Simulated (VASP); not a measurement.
Here is a VASP 6.6.1 calculation.

File INCAR:

```
SYSTEM = GaSi62
PREC     = Accurate       ! precision mode
ENCUT    = 520            ! plane-wave cutoff, eV
EDIFF    = 1E-6           ! SCF threshold, eV
ISMEAR   = 0              ! smearing method
SIGMA    = 0.02           ! smearing width, eV
LREAL    = Auto         
LASPH    = .TRUE.         ! aspherical terms in the spheres
NELM     = 150            ! most SCF steps
ALGO     = Normal         ! electronic algorithm
ISIF     = 2              ! what is computed and relaxed
LWAVE    = .FALSE.        ! write WAVECAR
LCHARG   = .FALSE.        ! write CHGCAR
ISPIN    = 2              ! spin polarisation
MAGMOM   = 0 0 0 0 0 0 0 0 0 0 0 0 0 0 0 0 0 0 0 0 0 0 0 0 0 0 0 0 0 0 0 0 0 0 0 0 0 0 0 0 0 0 0 0 0 0 0 0 0 0 0 0 0 0 0 0 0 0 0 0 0 0 0 ! initial moments
LORBIT   = 11             ! projections on sites
GGA      = PE             ! functional
IVDW     = 12             ! dispersion correction
NBANDS   = 172            ! bands
NELECT   = 259.0
```

KPOINTS

```
Automatic mesh
0
G
  1 1 1
  0 0 0
```

POSCAR

```
GaSi62
1.0
   10.8600000000      0.0000000000      0.0000000000
    0.0000000000     10.8600000000      0.0000000000
    0.0000000000      0.0000000000     10.8600000000
Si Ga
62 1
Direct
    0.4989312155     -0.0015633517      0.0022925414
    0.6251950276      0.1249660221      0.1246839779
    0.7520802947      0.2504750460      0.0019502762
    0.8768258748      0.3760587477      0.1258527624
    0.7516983425     -0.0015841621      0.2497705341
    0.8758904236      0.1234616022      0.3752024862
   -0.0054336096      0.0020335175     -0.0064604052
    0.1237678637      0.1238717311      0.1240042357
    0.2501174954      0.2513711786      0.0013198895
    0.3759436464      0.3740453959      0.1267084715
    0.4990119705      0.4995657459      0.0013526703
    0.6262830571      0.6267259669      0.1233293738
    0.7477659300      0.7564448435     -0.0070755064
    0.8742040516      0.8759015654      0.1212024862
    0.2510890424     -0.0007620626      0.2515197053
    0.3808800184      0.1231011050      0.3797930939
    0.5018137201      0.2482847145      0.2517271639
    0.6267734807      0.3701243094      0.3791156538
    0.7509753223      0.4995027624      0.2508660221
    0.8765337017      0.6249370166      0.3741382136
    0.5078847145     -0.0027370166      0.5065528545
    0.7520670350      0.2430924494      0.5060171271
    0.8755523941      0.3744795580      0.6257454880
    0.8669283610      0.1288476059      0.8660540516
   -0.0003028545      0.5016506446     -0.0002593923
    0.1252086556      0.6248004604      0.1251457643
    0.2488174954      0.7500535912     -0.0000012891
    0.3740503683      0.8733073665      0.1261304788
    0.0015654696      0.2511018416      0.2511427256
    0.1276192449      0.3737104972      0.3764723757
    0.2508293738      0.4992518416      0.2507949355
    0.3762909761      0.6227168508      0.3762514733
    0.4992547882      0.7484753223      0.2509762431
    0.6270386740      0.8736726519      0.3749954880
    0.0014361878     -0.0011607735      0.5002627072
    0.1258345304      0.1252734807      0.6245909761
    0.2536110497      0.2481356354      0.5018158379
    0.3818173112      0.3687377532      0.6272441989
    0.5020666667      0.4971200737      0.5016909761
    0.6250316759      0.6247090239      0.6246623389
    0.7518194291      0.7487407919      0.5003783610
    0.8665811234      0.8839720074      0.6228194291
    0.2508817680     -0.0012911602      0.7512107735
    0.3748690608      0.1238288214      0.8768078269
    0.5088680479      0.2417883978      0.7536944751
    0.6269371087      0.3752418048      0.8769267035
    0.7515404236      0.4996714549      0.7513163904
    0.8744141805      0.6278420810      0.8739485267
   -0.0005518416      0.7504701657      0.2479387661
    0.1248471455      0.8737768877      0.3739829650
    0.0013189687      0.4991996317      0.4986951197
    0.1244112339      0.6254395028      0.6260256906
    0.2502997238      0.7485578269      0.4983965009
    0.3751428177      0.8739028545      0.6254476980
    0.0018780847      0.2505069982      0.7506991713
    0.1252310313      0.3761070902      0.8759899632
    0.2519923573      0.4978939227      0.7504800184
    0.3740004604      0.6242646409      0.8762174954
    0.4988473297      0.7477606814      0.7507234807
    0.6197107735      0.8834307551      0.8659839779
   -0.0049903315      0.7555629834      0.7480741252
    0.1231012891      0.8756440147      0.8741698895
    0.7062170350      0.0408168508      0.7125435543
```

Potentials or basis: VASP PAW PBE potentials, release 64 (Si, Ga_d).

Run with:

```bash
$ cat potpaw_PBE.64/Si/POTCAR potpaw_PBE.64/Ga_d/POTCAR > POTCAR
$ mpirun -np 1 vasp_gam > vasp.out
```

(1) Estimate the largest force.

(2) Predict the net moment.

Answers

(1) 0.374 eV/Å.

(2) 0.99 μB per cell.

Caveat: the k points lie up to 0.58 Å⁻¹ apart; the cell carries a net charge on a neutralising background, which shifts energy and pressure.

Run time: the PBE+D3(BJ) single point behind this (63 atoms in its input) took 22 min (wall time) on one MPI rank of Intel Xeon 8259CL. The host was shared, so the time is rough.
